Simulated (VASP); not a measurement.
## GePt: single point with PBE+D3(BJ)

Crystal: GePt.

```xyz
8
Lattice="5.7657 0.0000 0.0000 0.0000 3.6983 0.0000 0.0000 0.0000 6.1111" Properties=species:S:1:pos:R:3 pbc="T T T"
Ge    1.0624    0.9246    3.5878
Ge    1.8204    2.7737    0.5323
Ge    3.9452    0.9246    5.5789
Ge    4.7033    2.7737    2.5233
Pt    5.7755    0.9246    1.1691
Pt    2.8730    2.7737    4.2247
Pt    2.8926    0.9246    1.8865
Pt   -0.0098    2.7737    4.9420
```

```json
{
 "Program": "VASP 6.6.1",
 "Task": "single point",
 "Functional": "PBE",
 "Dispersion": "D3(BJ)",
 "Potentials or basis": "VASP PAW PBE potentials, release 64 (Ge_d, Pt)",
 "Cutoff": "520 eV",
 "k mesh": "6 × 10 × 6",
 "Occupations": "gaussian, width 0.1 eV",
 "Spin": "no spin polarisation",
 "Dipole correction": "no",
 "Further INCAR settings": "ALGO = Normal; EDIFF = 1e-07; NBANDS = 58"
}
```

The pressure is 0.0 GPa. The largest force is 0.004 eV/Å and the band gap on the k mesh is zero (bands 48 and 49 overlap by 1.37 eV). The dispersion energy per atom is -0.556 eV.

Forces on the atoms (eV/Å):
```
Ge  -0.001  0.000  0.003
Ge   0.001  0.000  0.003
Ge  -0.001  0.000 -0.003
Ge   0.001  0.000 -0.003
Pt   0.004  0.000 -0.001
Pt  -0.004  0.000 -0.001
Pt   0.004  0.000  0.001
Pt  -0.004  0.000  0.001
```

Levels at points of the mesh, in eV from the Fermi level:
```tsv
k point	band 45	band 46	band 47	band 48	band 49	band 50	band 51	band 52
(0.00, 0.00, 0.00)	-2.46	-1.43	-1.42	-1.01	0.60	0.86	3.02	3.25
(0.50, 0.00, 0.00)	-2.48	-2.48	-0.04	-0.04	1.31	1.31	2.23	2.23
(0.00, 0.50, 0.00)	-2.53	-2.53	-1.60	-1.60	-0.19	-0.19	2.00	2.00
(0.50, 0.50, 0.00)	-1.91	-1.91	-1.91	-1.91	0.62	0.62	0.62	0.62
(0.00, 0.00, 0.50)	-1.91	-1.91	-0.04	-0.04	1.09	1.09	1.90	1.90
(0.50, 0.00, 0.50)	-1.41	-1.41	0.66	0.66	1.76	1.76	2.67	2.67
(0.00, 0.50, 0.50)	-2.52	-2.52	-2.16	-2.16	0.43	0.43	1.06	1.06
(0.50, 0.50, 0.50)	-2.47	-2.47	-2.47	-2.47	2.44	2.44	2.44	2.44
```

Run time: 14 min on 1 thread of Intel Xeon 8259CL (shared host), peak memory 0.64 GiB.

Caveat: spin-orbit coupling is left out, which moves the levels of the heavy elements.
